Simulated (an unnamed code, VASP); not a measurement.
## Re: VASP beside the unnamed code

```
Re
1.0
     2.76639    0.00000    0.00000
    -1.38319    2.39576    0.00000
     0.00000    0.00000    8.93885
Re
4
Direct
  0.67781 0.34543 0.74777
  0.98591 0.98710 0.49875
  0.33384 0.64301 0.24877
  0.01188 0.01044 0.99654
```

Change from the starting cell: atoms moved at random, drawn with an rms of 0.05 Å.

Alike in both runs: task single point; functional PBEsol; k mesh 11 × 11 × 3; occupations fermi-dirac, width 0.05 eV; no spin polarisation.

|  | VASP | unnamed code |
| --- | --- | --- |
| version | VASP 6.6.1 | unnamed code |
| potentials or method | VASP PAW PBE potentials, release 64 (Re), cutoff 520 eV | all-electron LAPW, scalar-relativistic |

|  | VASP | unnamed code | unnamed code less VASP |
| --- | --- | --- | --- |
| gap on the k mesh at the Fermi level (eV) | none | none | - |
| pressure (GPa) | -6.7 | -6.5 | +0.23 |
| traceless stress, the component that is largest in VASP (GPa) | -0.79 | -0.83 | -0.041 |
| rms of the force components (eV/Å) | 0.155 | 0.157 | +0.0014 |

VASP's potentials were made for PBE, not for PBEsol. Atom by atom the forces differ by 0.002 eV/Å (rms over components). A gap of «none» marks a metal or a gap that the smearing closes. The unnamed code ran all-electron here, and VASP with PAW potentials.

Spin-orbit coupling is off throughout.

Cost of the runs:

- unnamed code: 185 s of wall time on 2 threads of an AMD EPYC 9R45 (Zen 5), started by `dft run input.yaml --threads 2 --pin off --max-ram 8192MiB --backend cpu --events-out ev --progress --plain --runs-dir out`.

Each time is that of a single run on a shared host, so it is rough. A run may also have computed things that aren't shown. The unnamed code was a development build.
